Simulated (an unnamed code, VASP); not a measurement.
# One calculation of SiC, two programs

```
CELL_PARAMETERS angstrom
3.05636 0.00764 0.00764
-1.52156 2.64307 0.00280
0.01254 0.01254 5.01591
ATOMIC_POSITIONS crystal
Si 0.33333 0.66667 0.00460
Si 0.66667 0.33333 0.50460
C 0.33333 0.66667 0.38040
C 0.66667 0.33333 0.88040
```

Change from the starting cell: equal xy, yz and zx engineering shears of +0.5 %.

Alike in both runs: task relaxation of the atoms; functional LDA; k mesh 8 × 8 × 4; no spin polarisation.

```csv
,VASP,unnamed code
version,VASP 6.6.1,unnamed code
potentials or method,"VASP PAW LDA potentials, release 64 (Si, C), cutoff 520 eV","all-electron LAPW, scalar-relativistic"
occupations,"gaussian, width 0.01 eV",fixed
```

```csv
,VASP,unnamed code,unnamed code less VASP
"gap on the k mesh at the Fermi level, each at its own relaxed structure (eV)",2.35,2.36,+0.015
```

LDA's correlation is that of Perdew and Zunger in VASP and of Perdew and Wang (1992) in the unnamed code. The unnamed code ran all-electron here, and VASP with PAW potentials.

How long it took:

|  | VASP | unnamed code |
| --- | --- | --- |
| wall time | not given | 135 s |
| run on | 1 core | 2 threads |
| processor | Intel Xeon 6975P-C (Granite Rapids) | Arm Neoverse V1 |
| launch command | `mpirun -np 1 vasp_std > vasp.out` | `dft run input.yaml --threads 2 --pin off --max-ram 6144MiB --backend cpu --events-out ev --progress --plain --runs-dir out` |

Each time is that of a single run on a shared host, so it is rough. The unnamed code's time covers its whole relaxation, of 4 steps. The unnamed code was a development build.
